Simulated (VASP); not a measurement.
A run of VASP 6.6.1 is set up as follows.

The input INCAR:

```
SYSTEM = SiO2
  ALGO = Normal
  EDIFF = 1E-6
  ENCUT = 600
  GGA_COMPAT = .False.
  ISIF = 2
  ISMEAR = 0
  LASPH = .True.
  LCHARG = .True.
  LELF = .True.
  LREAL = .False.
  LVHAR = .True.
  LWAVE = .False.
  NBANDS = 44
  NELM = 120
  PREC = Accurate
  SIGMA = 0.02
```

KPOINTS

```
k-points
0
Gamma
  4 6 6
  0 0 0
```

The input POSCAR:

```
SiO2
1.0
    7.7550883246      0.0000000000      0.0000000000
    0.0000000000      4.0931823816      2.1651414808
    0.0000000000     -4.0931823816      2.1651414808
Si O
4 8
Direct
    0.9351513671      0.6630941734      0.3462496092
    0.4351513671      0.3462496092      0.6630941734
    0.5648486329      0.6630941734      0.3462496092
    0.0648486329      0.3462496092      0.6630941734
    0.0000000000      0.6906040200      0.6906040200
    0.5746157470      0.0484882545      0.4310730223
    0.2500000000      0.2132723450      0.4817144859
    0.4253842530      0.4310730223      0.0484882545
    0.7500000000      0.4817144859      0.2132723450
    0.0746157470      0.4310730223      0.0484882545
    0.5000000000      0.6906040200      0.6906040200
    0.9253842530      0.0484882545      0.4310730223
```

Potentials or basis: VASP PAW LDA potentials, release 64 (Si, O).

The run is started by

```console
$ cat potpaw_LDA.64/Si/POTCAR potpaw_LDA.64/O/POTCAR > POTCAR
$ mpirun -np 1 vasp_std > vasp.out
```

(1) Estimate the band gap on the k mesh.

(2) What does it give for the largest force?

## Answers

(1) 6.23 eV (least direct gap 6.41 eV).

(2) 0.068 eV/Å.

Time and hardware: the LDA single point behind this (12 atoms in its input) took 4.2 min of wall time on one MPI rank of virtual AMD Turin. The host was shared with other jobs.
